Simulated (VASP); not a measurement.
# RuS2 (P6_3mc) in VASP: a series of runs

Runs on RuS2. Level: PBEsol. Tasks: single point, relaxation of cell and atoms.

All numbers are computed with VASP 6.6.1; they aren't measurements. Logs are shortened: lines on timing, memory, paths and dates and some standing lists are left out, and cuts for length are marked.

## Step 1: The cell of the first run

It takes space group P6_3mc (No. 186, hexagonal). Conventional cell: a = 3.396 Å, b = 3.396 Å, c = 10.205 Å, α = 90.00°, β = 90.00°, γ = 120.00°. Ru (site symmetry 3m) has 6 S at 2.34 to 2.36 Å within 3.1 Å. Within 3.4 Å of S (site symmetry 3m) lie 3 Ru at 2.34 Å and 12 S at 3.19 to 3.40 Å. S (site symmetry 3m) has 3 Ru at 2.36 Å and 12 S at 3.19 to 3.40 Å within 3.4 Å.

## Step 2: Single point, PBEsol

Contents of INCAR:

```
PREC = Accurate ; ENCUT = 520
EDIFF = 1E-6 ; ISMEAR = -1
SIGMA = 0.03 ; LREAL = False
LASPH = True ; NELM = 60
ALGO = Normal ; ISIF = 2
LWAVE = False ; LCHARG = False
GGA = PS ; NBANDS = 35
```

Contents of KPOINTS:

```
regular mesh
0
Gamma
  9 9 2
```

Contents of POSCAR:

```
RuS2
1.0
    3.3958385437     -0.0000000031      0.0000000000
   -1.6979192692      2.9408824476      0.0000000000
    0.0000000000      0.0000000000     10.2054443991
Ru S
2 4
Direct
    0.3333333333      0.6666666667      0.6259886947
    0.6666666667      0.3333333333      0.1259886947
    0.6666666667      0.3333333333      0.7509792523
    0.3333333333      0.6666666667      0.2509792523
    0.0000000000      0.0000000000     -0.0019659470
    0.0000000000      0.0000000000      0.4980340530
```

Potentials or basis: VASP PAW PBE potentials, release 64 (Ru_pv, S).

Started as:

```sh
> cat potpaw_PBE.64/Ru_pv/POTCAR potpaw_PBE.64/S/POTCAR > POTCAR
> mpirun -np 1 vasp_std > vasp.out
```

OUTCAR:

```text
PREC = Accurate
   ENCUT = 520
   EDIFF = 1E-6
   ISMEAR = -1
   LREAL = False
   LASPH = True
   NELM = 60
   ISIF = 2
   GGA = PS

 ion  position               nearest neighbor table
   1  0.333  0.667  0.626-   3 2.34   3 2.34   3 2.34   6 2.36   6 2.36   6 2.36
   2  0.667  0.333  0.126-   4 2.34   4 2.34   4 2.34   5 2.36   5 2.36   5 2.36
   3  0.667  0.333  0.751-   1 2.34   1 2.34   1 2.34
   4  0.333  0.667  0.251-   2 2.34   2 2.34   2 2.34
   5  0.000  0.000  0.998-   2 2.36   2 2.36   2 2.36
   6  0.000  0.000  0.498-   1 2.36   1 2.36   1 2.36

  LATTYP: Found a hexagonal cell.
 ALAT       =     3.3958385437
 C/A-ratio  =     3.0052796291

  Lattice vectors:

 A1 = (   3.3958385437,  -0.0000000031,   0.0000000000)
 A2 = (  -1.6979192692,   2.9408824476,   0.0000000000)
 A3 = (   0.0000000000,   0.0000000000,  10.2054443991)

Analysis of symmetry for initial positions (statically):
=====================================================================
 Subroutine PRICEL returns:
 Original cell was already a primitive cell.

 Routine SETGRP: Setting up the symmetry group for a
 hexagonal supercell.

 Subroutine GETGRP returns: Found 12 space group operations
 (whereof  6 operations were pure point group operations)
 out of a pool of 24 trial point group operations.

The static configuration has the point symmetry C_3v.
 The point group associated with its full space group is C_6v.

Analysis of symmetry for dynamics (positions and initial velocities):
=====================================================================
 Subroutine PRICEL returns:
 Original cell was already a primitive cell.

 Routine SETGRP: Setting up the symmetry group for a
 hexagonal supercell.

 Subroutine GETGRP returns: Found 12 space group operations
 (whereof  6 operations were pure point group operations)
 out of a pool of 24 trial point group operations.

The dynamic configuration has the point symmetry C_3v.
 The point group associated with its full space group is C_6v.

 Subroutine INISYM returns: Found 12 space group operations
 (whereof  6 operations are pure point group operations),
 and found     1 'primitive' translations

----------------------------------------------------------------------------------------

                                     Primitive cell

  volume of cell :     101.9193

  direct lattice vectors                    reciprocal lattice vectors
     3.395838544 -0.000000003  0.000000000     0.294478076  0.170016996  0.000000000
    -1.697919269  2.940882448  0.000000000     0.000000000  0.340033993  0.000000000
     0.000000000  0.000000000 10.205444399     0.000000000  0.000000000  0.097986914

  length of vectors
     3.395838544  3.395838544 10.205444399     0.340033993  0.340033993  0.097986914

  position of ions in fractional coordinates (direct lattice)
     0.333333333  0.666666667  0.625988695
     0.666666667  0.333333333  0.125988695
     0.666666667  0.333333333  0.750979252
     0.333333333  0.666666667  0.250979252
     0.000000000  0.000000000  0.998034053
     0.000000000  0.000000000  0.498034053

  ion indices of the primitive-cell ions
   primitive index   ion index
                 1           1
                 2           2
                 3           3
                 4           4
                 5           5
                 6           6

----------------------------------------------------------------------------------------

 KPOINTS: regular mesh

Automatic generation of k-mesh.
 Grid dimensions read from file:
 generate k-points for:    9    9    2

 Generating k-lattice:

  Cartesian coordinates                     Fractional coordinates (reciprocal lattice)
     0.032719786  0.018890777  0.000000000     0.111111111  0.000000000  0.000000000
     0.000000000  0.037781555  0.000000000     0.000000000  0.111111111  0.000000000
     0.000000000  0.000000000  0.048993457     0.000000000  0.000000000  0.500000000

  Length of vectors
     0.037781555  0.037781555  0.048993457

  Shift w.r.t. Gamma in fractional coordinates (k-lattice)
     0.000000000  0.000000000  0.000000000

 Subroutine IBZKPT returns following result:
 ===========================================

 Found     24 irreducible k-points:

 Following reciprocal coordinates:
            Coordinates               Weight
  0.000000  0.000000  0.000000      1.000000
  0.111111 -0.000000  0.000000      6.000000
  0.222222 -0.000000  0.000000      6.000000
  0.333333 -0.000000  0.000000      6.000000
  0.444444 -0.000000  0.000000      6.000000
  0.111111  0.111111  0.000000      6.000000
[... 16 lines left out ...]
  0.333333  0.222222  0.500000     12.000000
  0.333333  0.333333  0.500000      2.000000
   k-points           NKPTS =     24   k-points in BZ     NKDIM =     24   number of bands    NBANDS=     35
   number of dos      NEDOS =    301   number of ions     NIONS =      6
   total plane-waves  NPLWV =  62720
   dimension x,y,z NGX =    28 NGY =   28 NGZ =   80
   dimension x,y,z NGXF=    56 NGYF=   56 NGZF=  160
   ions per type =               2   4
   NGX,Y,Z   is equivalent  to a cutoff of  13.71, 13.71, 13.03 a.u.
   NGXF,Y,Z  is equivalent  to a cutoff of  27.42, 27.42, 26.06 a.u.
 SYSTEM =  unknown system
   PREC   = accura    normal or accurate (medium, high low for compatibility)
   ISTART =      0    job   : 0-new  1-cont  2-samecut
   ICHARG =      2    charge: 1-file 2-atom 10-const
   ISPIN  =      1    spin polarized calculation?
   LNONCOLLINEAR =      F non collinear calculations
   LSORBIT =      F    spin-orbit coupling
   LASPH  =      T    aspherical Exc in radial PAW
   ENCUT  =  520.0 eV  38.22 Ry    6.18 a.u.   6.31  6.31 18.98*2*pi/ulx,y,z
   NELM   =     60;   NELMIN=  2; NELMDL= -5     # of ELM steps
   EDIFF  = 0.1E-05   stopping-criterion for ELM
   LREAL  =      F    real-space projection
   EDIFFG = 0.1E-04   stopping-criterion for IOM
   NSW    =      0    number of steps for IOM
   IBRION =     -1    ionic relax: 0-MD 1-quasi-New 2-CG
   NFREE  =      0    steps in history (QN), initial steepest desc. (CG)
   ISIF   =      2    stress and relaxation
   ISYM   =      2    0-nonsym 1-usesym 2-fastsym
   POTIM  = 0.5000    time-step for ionic-motion
   TEBEG  =    0.0;   TEEND  =   0.0 temperature during run
   PSTRESS=    0.0 pullay stress
   NELECT =      52.0000    total number of electrons
   NUPDOWN=      -1.0000    fix difference up-down
   EMIN   =  10.00;   EMAX   =-10.00  energy-range for DOS
   EFERMI =   0.00;   METHOD = LEGACY
   ISMEAR =    -1;   SIGMA  =   0.03  broadening in eV -4-tet -1-fermi 0-gaus
   EFERMI_NEDOS =   21; number of points for ismear=-14 and -15
   IALGO  =     38    algorithm
   IMIX   =      4    mixing-type and parameters
     AMIX     =   0.40;   BMIX     =  1.00
     AMIX_MAG =   1.60;   BMIX_MAG =  1.00
  volume/ion in A,a.u.               =      16.99       114.63
  Fermi-wavevector in a.u.,A,eV,Ry     =   1.308149  2.472042 23.283006  1.711253
  Thomas-Fermi vector in A             =   2.438835
   LORBIT       =      0    0 simple, 1 ext, 2 COOP (PROOUT), +10 PAW based schemes
   GGA     = PS    functional components
   LHFCALC =     F    Hartree Fock is set to
   AEXX    =    0.0000 exact exchange contribution
   IVDW    =     0    specifies the selected vdW correction
   LEPSILON=     F    determine dielectric tensor
   LRPA    =     F    only Hartree local field effects (RPA)
 non-spin polarized calculation
  energy-cutoff  :      520.00
  volume of cell :      101.92
 maximum number of plane-waves:      2768
 NGX is ok and might be reduce to    28

 number of electron      52.0000004 magnetization

 Free energy of the ion-electron system (eV)
  ---------------------------------------------------
  ext. energy  EPLUGINS =         0.00000000
  ---------------------------------------------------
  free energy    TOTEN  =       -39.15466679 eV

  energy without entropy =      -39.12426692  energy(sigma->0) =      -39.13946686

 E-fermi :   7.1614     XC(G=0): -11.2552

 val. band max:        7.1585605267   @ k =   0.3333  -0.0000   0.0000
 cond. band min:       7.1722438568   @ k =   0.4444  -0.0000   0.0000
 fundamental gap:      0.0136833301
 Fermi energy:         7.1614439722

 k-point     1 :       0.0000    0.0000    0.0000
  band No.  band energies     occupation
      1     -35.5844      2.00000
      2     -35.5842      2.00000
      3     -35.5283      2.00000
      4     -35.5283      2.00000
      5     -35.5283      2.00000
      6     -35.5283      2.00000
[... 27 lines left out ...]
     34      13.4678      0.00000
     35      14.4674      0.00000

 k-point     2 :       0.1111   -0.0000    0.0000
  band No.  band energies     occupation
      1     -35.5828      2.00000
      2     -35.5826      2.00000
      3     -35.5385      2.00000
      4     -35.5385      2.00000
      5     -35.5308      2.00000
      6     -35.5308      2.00000
[... 27 lines left out ...]
     34      14.1899      0.00000
     35      15.1061      0.00000

 k-point     3 :       0.2222   -0.0000    0.0000
  band No.  band energies     occupation
      1     -35.5787      2.00000
      2     -35.5785      2.00000
      3     -35.5643      2.00000
      4     -35.5643      2.00000
      5     -35.5370      2.00000
      6     -35.5370      2.00000
[... 27 lines left out ...]
     34      14.9599      0.00000
     35      15.2679      0.00000
[... 723 lines left out ...]
 k-point    23 :       0.3333    0.2222    0.5000
  band No.  band energies     occupation
      1     -35.6019      2.00000
      2     -35.6019      2.00000
      3     -35.5702      2.00000
      4     -35.5702      2.00000
      5     -35.5690      2.00000
      6     -35.5690      2.00000
[... 27 lines left out ...]
     34      14.4224      0.00000
     35      15.6646      0.00000

 k-point    24 :       0.3333    0.3333    0.5000
  band No.  band energies     occupation
      1     -35.5893      2.00000
      2     -35.5893      2.00000
      3     -35.5887      2.00000
      4     -35.5887      2.00000
      5     -35.5685      2.00000
      6     -35.5685      2.00000
[... 27 lines left out ...]
     34      14.4200      0.00000
     35      16.3374      0.00000

------------------------ aborting loop because EDIFF is reached ----------------------------------------

  FORCE on cell =-STRESS in cart. coord.  units (eV):
  Direction    XX          YY          ZZ          XY          YZ          ZX
  --------------------------------------------------------------------------------------
  -------------------------------------------------------------------------------------
  Total       -0.0926746     -0.0926746     -0.0287103      0.0000000      0.0000000      0.0000000
  in kB       -1.4568497     -1.4568497     -0.4513274      0.0000000      0.0000000      0.0000000
  external PRESSURE =      -1.1216756 kB  Pullay stress =       0.0000000 kB

 VOLUME and BASIS-vectors are now :
 -----------------------------------------------------------------------------
  energy-cutoff  :      520.00
  volume of cell :      101.92
      direct lattice vectors                 reciprocal lattice vectors
     3.395838544 -0.000000003  0.000000000     0.294478076  0.170016996  0.000000000
    -1.697919269  2.940882448  0.000000000     0.000000000  0.340033993  0.000000000
     0.000000000  0.000000000 10.205444399     0.000000000  0.000000000  0.097986914

 POSITION                                       TOTAL-FORCE (eV/Angst)
 -----------------------------------------------------------------------------------
      0.00000      1.96059      6.38849        -0.000000      0.000000     -0.001014
      1.69792      0.98029      1.28577         0.000000     -0.000000     -0.001014
      1.69792      0.98029      7.66408         0.000000      0.000000     -0.011351
      0.00000      1.96059      2.56135        -0.000000      0.000000     -0.011351
      0.00000      0.00000     10.18538         0.000000      0.000000      0.012365
      0.00000      0.00000      5.08266         0.000000      0.000000      0.012365
 -----------------------------------------------------------------------------------
    total drift:                                0.000000      0.000000      0.000443

  FREE ENERGIE OF THE ION-ELECTRON SYSTEM (eV)
  ---------------------------------------------------
  free  energy   TOTEN  =       -39.1546667944 eV

  energy  without entropy=      -39.1242669177  energy(sigma->0) =      -39.13946686
```

Wall time 93 s (1 thread of Intel Xeon 6975P-C (Granite Rapids), shared host); peak memory 0.27 GiB.

What came out:

- Free energy: -39.1547 eV
- Pressure: -0.1 GPa
- Largest force: 0.012 eV/Å
- Band gap on the k mesh: zero (bands 26 and 27 overlap by 0.36 eV)

Forces on the atoms (eV/Å):
```
Ru   0.000  0.000 -0.001
Ru   0.000  0.000 -0.001
S    0.000  0.000 -0.011
S    0.000  0.000 -0.011
S    0.000  0.000  0.012
S    0.000  0.000  0.012
```

Levels at points of the mesh, in eV from the Fermi level:
| k point | band 24 | band 25 | band 26 | band 27 | band 28 | band 29 |
| --- | --- | --- | --- | --- | --- | --- |
| (0.00, 0.00, 0.00) | -0.46 | -0.33 | -0.33 | 0.37 | 0.39 | 3.09 |
| (0.00, 0.00, 0.50) | -0.53 | -0.53 | -0.53 | 0.43 | 0.43 | 3.38 |

Caveat: the PAW data sets were made with another functional, which shifts forces and pressure a little.

## Step 3: Relaxation of cell and atoms, PBEsol

This run uses another cell than the first one, of 14.88 Å³/atom.

Contents of INCAR:

```
SYSTEM = RuS2
  PREC = Accurate
  ENCUT = 600
  EDIFF = 1E-6
  ISMEAR = -1
  SIGMA = 0.03
  LREAL = .FALSE.
  LASPH = .TRUE.
  NELM = 100
  ALGO = Normal
  ISIF = 3
  LWAVE = .FALSE.
  LCHARG = .FALSE.
  GGA = PS
  IBRION = 2
  NSW = 100
  EDIFFG = -0.01
```

Contents of KPOINTS:

```
Automatic mesh
0
G
  9 9 2
  0 0 0
```

Contents of POSCAR:

```
RuS2
1.0
    3.1313261300      0.0000000000      0.0000000000
   -1.5656630600      2.7118079800      0.0000000000
    0.0000000000      0.0000000000     10.5111212400
Ru S
2 4
Direct
    0.3333333300      0.6666666700      0.6250100700
    0.6666666700      0.3333333300      0.1250100700
    0.6666666700      0.3333333300      0.7434041200
    0.3333333300      0.6666666700      0.2434041200
    0.0000000000      0.0000000000      0.0065878100
    0.0000000000      0.0000000000      0.5065878100
```

Potentials or basis: VASP PAW PBE potentials, release 64 (Ru_pv, S).

Started as:

```sh
> cat potpaw_PBE.64/Ru_pv/POTCAR potpaw_PBE.64/S/POTCAR > POTCAR
> mpirun -np 1 vasp_std > vasp.out
```

Wall time 27 min (1 thread of Intel Xeon 6975P-C (Granite Rapids), shared host); peak memory 0.29 GiB.

Results (log left out):

```yaml
Free_energy: -39.1496 eV
Relaxed_volume: 17.00 Å³/atom
Relaxed_cell: a = 3.394 Å, b = 3.394 Å, c = 10.227 Å, α = 90.00°, β = 90.00°, γ = 120.00°
Space_group_after_relaxing_to_0.1_Å: P6_3mc (No. 186)
Pressure_after_relaxing: 0.0 GPa
Largest_force_after_relaxing: 0.008 eV/Å
Band_gap_on_the_k_mesh: zero (bands 26 and 27 overlap by 0.36 eV)
```

Forces in eV/Å, atoms in the order of the input:
```
Ru   0.000  0.000 -0.004
Ru   0.000  0.000 -0.004
S    0.000  0.000  0.008
S    0.000  0.000  0.008
S    0.000  0.000 -0.003
S    0.000  0.000 -0.003
```

Stress tensor (GPa, compression positive):
```
 0.03  0.00  0.00
 0.00  0.03  0.00
 0.00  0.00 -0.06
```

Final structure:
```
CELL_PARAMETERS angstrom
3.39355 0.00000 0.00000
-1.69677 2.93890 0.00000
0.00000 0.00000 10.22723
ATOMIC_POSITIONS crystal
Ru 0.33333 0.66667 0.62601
Ru 0.66667 0.33333 0.12601
S 0.66667 0.33333 0.75076
S 0.33333 0.66667 0.25076
S 0.00000 0.00000 0.99823
S 0.00000 0.00000 0.49823
```

Levels at points of the mesh, in eV from the Fermi level:
| k point | band 22 | band 23 | band 24 | band 25 | band 26 | band 27 | band 28 | band 29 | band 30 | band 31 |
| --- | --- | --- | --- | --- | --- | --- | --- | --- | --- | --- |
| (0.00, 0.00, 0.00) | -0.70 | -0.70 | -0.47 | -0.33 | -0.33 | 0.35 | 0.39 | 3.09 | 3.09 | 3.64 |
| (0.00, 0.00, 0.50) | -1.52 | -0.53 | -0.53 | -0.53 | -0.53 | 0.42 | 0.42 | 3.38 | 3.38 | 3.38 |

Caveat: the PAW data sets were made with another functional, which shifts forces and pressure a little.
